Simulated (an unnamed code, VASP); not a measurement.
## Two plane-wave programs on Ge

```
CELL_PARAMETERS angstrom
3.99697 0.00000 0.00000
-1.99848 3.46148 0.00000
0.00000 0.00000 6.79426
ATOMIC_POSITIONS crystal
Ge 0.66667 0.33333 0.06449
Ge 0.33333 0.66667 0.56449
Ge 0.66667 0.33333 0.43551
Ge 0.33333 0.66667 0.93551
```

Change from the starting cell: strain along c alone, the other axes held, atoms relaxed: +3.0 %.

Alike in both runs: functional PBEsol; k mesh 18 × 18 × 8; occupations gaussian, width 0.1 eV; no spin polarisation.

The unnamed code relaxed the structure, and its values are those at the end. VASP's run is a single point on that final structure, the one shown.

|  | VASP | unnamed code |
| --- | --- | --- |
| version | VASP 6.6.1 | unnamed code |
| potentials or method | VASP PAW PBE potentials, release 64 (Ge_d) | scalar-relativistic, plane waves, PAW |
| plane-wave cutoff (eV) | 520 | 420 |
| valence electrons in the cell | 56 | 56 |

|  | VASP | unnamed code | unnamed code less VASP |
| --- | --- | --- | --- |
| gap on the k mesh at the Fermi level (eV) | none | none | - |
| pressure (GPa) | -1.9 | -1.9 | +0.06 |

VASP's potentials were made for PBE, not for PBEsol. A gap of «none» marks a metal or a gap that the smearing closes. With one functional, cell and mesh, what is left measures potentials, basis and numerics. The unnamed code's warnings: stress scf threshold loose.

Run times:

- unnamed code: 37 s of wall time on 1 thread of an Intel Xeon 6975P-C (Granite Rapids), started by `dft run input.yaml --threads 1 --pin off --max-ram 2560MiB --backend cpu --events-out ev --progress --plain --runs-dir out`.

Each run was timed once on a host shared with other jobs, which can slow it. The unnamed code's time covers its whole relaxation, of 3 steps. The unnamed code was a development build. These times show the scale of the cost.
